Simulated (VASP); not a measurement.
A run of VASP 6.6.1:

Contents of INCAR:

```
SYSTEM = SrCl2
ALGO = Normal
EDIFF = 1E-6
ENCUT = 500
GGA = PE
GGA_COMPAT = .FALSE.
ISIF = 2
ISMEAR = 0
ISPIN = 2
ISYM = 0
LASPH = .TRUE.
LCHARG = .TRUE.
LELF = .TRUE.
LORBIT = 11
LREAL = .FALSE.
LVHAR = .TRUE.
LWAVE = .FALSE.
MAGMOM = 0 0 0
NBANDS = 23
NELM = 200
PREC = Accurate
SIGMA = 0.1
```

Contents of KPOINTS:

```
Automatic mesh
0
Gamma
  2 4 1
  0.25 0.25 0.25
```

File POSCAR:

```
SrCl2
1.0
    0.0000000000      3.4855000000      3.4855000000
    3.4855000000      0.0000000000      3.4855000000
    3.4855000000      3.4855000000      0.0000000000
Sr Cl
1 2
Direct
    0.0000000000      0.0000000000      0.0000000000
    0.2500000000      0.2500000000      0.2500000000
    0.7500000000      0.7500000000      0.7500000000
```

Potentials or basis: VASP PAW PBE potentials, release 64 (Sr_sv, Cl).

Command:

```console
$ cat potpaw_PBE.64/Sr_sv/POTCAR potpaw_PBE.64/Cl/POTCAR > POTCAR
$ mpirun -np 1 vasp_std > vasp.out
```

Hardware: 1 thread of Intel Xeon 8259CL (shared host).

Q: How long does it take, and how much memory?

A: Run time: 75 s on 1 thread of Intel Xeon 8259CL, on a shared host, peak memory 0.24 GiB. Counts: scf iterations 14, k points 8.
